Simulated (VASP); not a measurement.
Wanted: the native input for a VASP 6.6.1 run.

| Item | Value |
| --- | --- |
| Task | single point |
| Functional | PBE |
| Potentials or basis | VASP PAW PBE potentials, release 64 (Re, P) |
| Cutoff | 600 eV |
| k mesh | 14 × 14 × 8 |
| Occupations | gaussian, width 0.1 eV |
| Spin | no spin polarisation |
| Dipole correction | no |
| Further INCAR settings | ALGO = Normal; EDIFF = 1e-06; NBANDS = 16 |

The structure of ReP2 lies in POSCAR:

```
ReP2
1.0
    3.0648105658      0.0000000000      0.0000000000
    0.0000000000      3.0648105658      0.0000000000
    0.0000000000      0.0000000000      5.4769166691
Re P
1 2
Direct
    0.0000000000      0.0000000000      0.0000000000
    0.5000000000      0.0000000000      0.3136019040
    0.0000000000      0.5000000000      0.6863980960
```

One way to write it, as run:

INCAR

```
ALGO     = Normal         # electronic algorithm
EDIFF    = 1E-6           # SCF threshold, eV
ENCUT    = 600            # plane-wave cutoff, eV
GGA      = PE             # functional
GGA_COMPAT= False        
ISIF     = 2              # what is computed and relaxed
ISMEAR   = 0              # smearing method
LASPH    = True           # aspherical terms in the spheres
LCHARG   = True           # write CHGCAR
LELF     = True           # ELF
LREAL    = False          # projectors in reciprocal space
LVHAR    = True         
LWAVE    = False          # write WAVECAR
NBANDS   = 16             # bands
NELM     = 120            # most SCF steps
PREC     = Accurate       # precision mode
SIGMA    = 0.1            # smearing width, eV
```

KPOINTS

```
k-points
0
Gamma
  14 14 8
```

Potentials or basis: VASP PAW PBE potentials, release 64 (Re, P).

Launch:

```console
$ cat potpaw_PBE.64/Re/POTCAR potpaw_PBE.64/P/POTCAR > POTCAR
$ mpirun -np 1 vasp_std > vasp.out
```

Results of the run:

```
Pressure               : 0.6 GPa
Largest force          : 0.074 eV/Å
Band gap on the k mesh : zero (an odd number of electrons rules out a gap without spin polarisation)
```

Caveat: spin-orbit coupling is left out, which moves the levels of the heavy elements; an odd number of electrons without spin polarisation forces a metal; a magnetic or distorted state may lie lower.

Run time: 2.1 min on 1 thread of Intel(R) Xeon(R) Processor (Emerald Rapids) (shared host), peak memory 0.31 GiB.
